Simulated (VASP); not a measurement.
A run of VASP 6.6.1 is set up as follows.

Contents of POSCAR:

```
CaO
1.0
    0.0792446449      2.6859763866      2.6859763866
    2.6859763866      0.0792446449      2.6859763866
    2.6859763866      2.6859763866      0.0792446449
Ca O
1 1
Direct
    0.0020546373      0.0020546373      0.0020546373
    0.2479453627      0.2479453627      0.2479453627
```

File INCAR.step1:

```
SYSTEM = CaO
PREC     = Accurate       ! precision mode
ENCUT    = 520            ! plane-wave cutoff, eV
ISMEAR   = 0              ! smearing method
SIGMA    = 0.01           ! smearing width, eV
LREAL    = .False.        ! projectors in reciprocal space
LASPH    = .True.         ! aspherical terms in the spheres
NELM     = 80             ! most SCF steps
NBANDS   = 15             ! bands
GGA      = PE             ! functional
ALGO     = Normal         ! electronic algorithm
EDIFF    = 1E-4           ! SCF threshold, eV
LWAVE    = .True.         ! write WAVECAR
LCHARG   = .False.        ! write CHGCAR
```

INCAR.step2

```
SYSTEM = CaO
PREC     = Accurate       ! precision mode
ENCUT    = 520            ! plane-wave cutoff, eV
EDIFF    = 1E-6           ! SCF threshold, eV
ISMEAR   = 0              ! smearing method
SIGMA    = 0.01           ! smearing width, eV
LREAL    = .False.        ! projectors in reciprocal space
LASPH    = .True.         ! aspherical terms in the spheres
NELM     = 80             ! most SCF steps
ALGO     = Normal         ! electronic algorithm
ISIF     = 2              ! what is computed and relaxed
LWAVE    = .False.        ! write WAVECAR
LCHARG   = .False.        ! write CHGCAR
METAGGA  = R2SCAN         ! meta-GGA
LMIXTAU  = .True.       
NBANDS   = 15             ! bands
ISTART   = 1
```

File KPOINTS:

```
regular mesh
0
Gamma
  8 8 8
  0 0 0
```

Potentials or basis: VASP PAW PBE potentials, release 64 (Ca_sv, O).

Command:

```sh
$ cat potpaw_PBE.64/Ca_sv/POTCAR potpaw_PBE.64/O/POTCAR > POTCAR
$ cp INCAR.step1 INCAR
$ mpirun -np 1 vasp_std > vasp.out
$ cp INCAR.step2 INCAR
$ mpirun -np 1 vasp_std > vasp.out
```

(1) What does it give for the pressure?

(2) Estimate the band gap on the k mesh.

(3) What does it give for the largest force?

## Answers

(1) -2.7 GPa.

(2) 3.54 eV (least direct gap 4.07 eV).

(3) 0.014 eV/Å.

Caveat: the cell differs from its parent crystal (strain along [111] +4.6%); the structure was generated, so it needn't be the stable form of CaO; the PAW data sets were made with another functional, which shifts forces and pressure a little.

The r2SCAN single point behind this (2 atoms in its input) needed 1.9 min on one MPI rank of Intel Xeon Platinum 8488C (Sapphire Rapids). The host was shared with other jobs, which can slow a run.
